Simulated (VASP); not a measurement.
# BaTiO3 (R3m) in VASP: a series of runs, part 2 of 2

VASP 6.6.1. Earlier steps stand in the parts before.

## (3) Single point, LDA

This run uses another cell than the first one, of 12.84 Å³/atom.

INCAR reads:

```
SYSTEM = BaTiO3
PREC = Accurate
ENCUT = 600
EDIFF = 1E-6
ISMEAR = 0
SIGMA = 0.02
LREAL = .False.
LASPH = .True.
NELM = 120
ALGO = Normal
ISIF = 2
LWAVE = .False.
LCHARG = .False.
GGA = CA
NBANDS = 28
GGA_COMPAT = .False.
```

KPOINTS reads:

```
Automatic mesh
0
Gamma
  6 6 6
  0 0 0
```

POSCAR reads:

```
BaTiO3
1.0
    2.8276681575      1.6325549719      2.3177316080
   -2.8276681575      1.6325549719      2.3177316080
    0.0000000000     -3.2651099438      2.3177316080
Ba Ti O
1 1 3
Direct
    0.0038052164      0.0038052164      0.0038052164
    0.5159408353      0.5159408353      0.5159408353
    0.4892405356      0.4892405356      0.9804728772
    0.4892405356      0.9804728772      0.4892405356
    0.9804728772      0.4892405356      0.4892405356
```

Potentials or basis: VASP PAW LDA potentials, release 64 (Ba_sv, Ti_sv, O).

On the command line:

```bash
$ cat potpaw_LDA.64/Ba_sv/POTCAR potpaw_LDA.64/Ti_sv/POTCAR potpaw_LDA.64/O/POTCAR > POTCAR
$ mpirun -np 1 vasp_std > vasp.out
```

OUTCAR:

```text
SYSTEM = BaTiO3
   PREC = Accurate
   ENCUT = 600
   EDIFF = 1E-6
   ISMEAR = 0
   LREAL = .False.
   LASPH = .True.
   NELM = 120
   ISIF = 2
   GGA = CA

 ion  position               nearest neighbor table
   1  0.004  0.004  0.004-   3 2.75   4 2.75   5 2.75   5 2.83   4 2.83   4 2.83   5 2.83   3 2.83
                             3 2.83   3 2.92   4 2.92   5 2.92   2 3.39   2 3.44   2 3.44   2 3.44
   2  0.516  0.516  0.516-   3 1.87   4 1.87   5 1.87   3 2.15   4 2.15   5 2.15   1 3.39   1 3.44
                             1 3.44   1 3.44   1 3.49   1 3.49   1 3.49   1 3.56
   3  0.489  0.489  0.980-   2 1.87   2 2.15   1 2.75   1 2.83   1 2.83   1 2.92
   4  0.489  0.980  0.489-   2 1.87   2 2.15   1 2.75   1 2.83   1 2.83   1 2.92
   5  0.980  0.489  0.489-   2 1.87   2 2.15   1 2.75   1 2.83   1 2.83   1 2.92

  LATTYP: Found a trigonal (rhomboedric) cell.
 ALAT       =     4.0041007420
 COS(alpha) =     0.0025827226

  Lattice vectors:

 A1 = (   2.8276681575,   1.6325549719,   2.3177316080)
 A2 = (  -2.8276681575,   1.6325549719,   2.3177316080)
 A3 = (   0.0000000000,  -3.2651099438,   2.3177316080)

Analysis of symmetry for initial positions (statically):
=====================================================================
 Subroutine PRICEL returns:
 Original cell was already a primitive cell.

 Routine SETGRP: Setting up the symmetry group for a
 trigonal (rhombohedral) supercell.

 Subroutine GETGRP returns: Found  6 space group operations
 (whereof  6 operations were pure point group operations)
 out of a pool of 12 trial point group operations.

The static configuration has the point symmetry C_3v.

Analysis of symmetry for dynamics (positions and initial velocities):
=====================================================================
 Subroutine PRICEL returns:
 Original cell was already a primitive cell.

 Routine SETGRP: Setting up the symmetry group for a
 trigonal (rhombohedral) supercell.

 Subroutine GETGRP returns: Found  6 space group operations
[... 125 lines left out ...]
   EFERMI_NEDOS =   21; number of points for ismear=-14 and -15
   IALGO  =     38    algorithm
   IMIX   =      4    mixing-type and parameters
     AMIX     =   0.40;   BMIX     =  1.00
     AMIX_MAG =   1.60;   BMIX_MAG =  1.00
  volume/ion in A,a.u.               =      12.84        86.64
  Fermi-wavevector in a.u.,A,eV,Ry     =   1.398271  2.642349 26.601582  1.955161
  Thomas-Fermi vector in A             =   2.521445
   LORBIT       =      0    0 simple, 1 ext, 2 COOP (PROOUT), +10 PAW based schemes
   GGA     = CA    functional components
   LHFCALC =     F    Hartree Fock is set to
   AEXX    =    0.0000 exact exchange contribution
   IVDW    =     0    specifies the selected vdW correction
   LEPSILON=     F    determine dielectric tensor
   LRPA    =     F    only Hartree local field effects (RPA)
 non-spin polarized calculation
 Gauss-broadening in eV      SIGMA  =   0.02
  energy-cutoff  :      600.00
  volume of cell :       64.20
 maximum number of plane-waves:      2176
   NGX = 15   NGY = 15   NGZ = 15

 number of electron      39.9999996 magnetization

 Free energy of the ion-electron system (eV)
  ---------------------------------------------------
  ext. energy  EPLUGINS =         0.00000000
  ---------------------------------------------------
  free energy    TOTEN  =       -44.14697749 eV

  energy without entropy =      -44.14697749  energy(sigma->0) =      -44.14697749

 E-fermi :   3.6530     XC(G=0): -11.7131

 val. band max:        3.4454954073   @ k =   0.5000   0.5000   0.5000
 cond. band min:       5.8400908846   @ k =   0.0000   0.0000   0.0000
 fundamental gap:      2.3945954772
 Fermi energy:         3.6529550150

 k-point     1 :       0.0000    0.0000    0.0000
  band No.  band energies     occupation
      1     -52.0575      2.00000
      2     -28.7260      2.00000
      3     -28.7260      2.00000
      4     -28.7150      2.00000
      5     -21.1926      2.00000
      6     -13.0603      2.00000
[... 733 lines left out ...]
     27      11.5600      0.00000
     28      12.0687      0.00000

 [... further k-points ...]
[... 5 lines left out ...]
  --------------------------------------------------------------------------------------
  -------------------------------------------------------------------------------------
  Total       -1.4339600     -1.4339600     -1.3654422     -0.0000000      0.0000000      0.0000000
  in kB      -35.7879617    -35.7879617    -34.0779347     -0.0000000      0.0000000      0.0000000
  external PRESSURE =     -35.2179527 kB  Pullay stress =       0.0000000 kB

 VOLUME and BASIS-vectors are now :
 -----------------------------------------------------------------------------
  energy-cutoff  :      600.00
  volume of cell :       64.20
      direct lattice vectors                 reciprocal lattice vectors
     2.827668157  1.632554972  2.317731608     0.176824143  0.102089467  0.143818780
    -2.827668157  1.632554972  2.317731608    -0.176824143  0.102089467  0.143818780
     0.000000000 -3.265109944  2.317731608     0.000000000 -0.204178934  0.143818780

 POSITION                                       TOTAL-FORCE (eV/Angst)
 -----------------------------------------------------------------------------------
      0.00000      0.00000      0.02646         0.000000      0.000000     -0.047000
      0.00000      0.00000      3.58744         0.000000      0.000000     -0.127443
      0.00000     -1.60393      4.54033         0.000000     -0.055061      0.058148
     -1.38904      0.80196      4.54033        -0.047684      0.027530      0.058148
      1.38904      0.80196      4.54033         0.047684      0.027530      0.058148
 -----------------------------------------------------------------------------------
    total drift:                                0.000000      0.000000     -0.000115

  FREE ENERGIE OF THE ION-ELECTRON SYSTEM (eV)
  ---------------------------------------------------
  free  energy   TOTEN  =       -44.1469774918 eV

  energy  without entropy=      -44.1469774918  energy(sigma->0) =      -44.14697749
```

stdout:

```text
POSCAR found type information on POSCAR BaTiO
 POSCAR found :  3 types and       5 ions
 scaLAPACK will be used
 LDA part: xc-table for (Slater(with rela. corr.)+CA(PZ))
 , standard interpolation
 POSCAR, INCAR and KPOINTS ok, starting setup
 FFT: planning ... GRIDC
 FFT: planning ... GRID_SOFT
 FFT: planning ... GRID
 WAVECAR not read
 entering main loop
```

Run time: 61 s. Hardware: 1 thread of Intel Xeon (Emerald Rapids), shared host; peak memory 0.2 GiB.

Results:

```yaml
Free_energy: -44.1470 eV
Pressure: -3.5 GPa
Largest_force: 0.127 eV/Å
Band_gap_on_the_k_mesh: 2.39 eV (least direct gap 2.83 eV)
```

Forces in eV/Å, atoms in the order of the input:
```
Ba   0.000  0.000 -0.047
Ti   0.000  0.000 -0.127
O    0.000 -0.055  0.058
O   -0.048  0.028  0.058
O    0.048  0.028  0.058
```

Caveat: the cell stands under tension; spin-orbit coupling is left out, which moves the levels of the heavy elements.
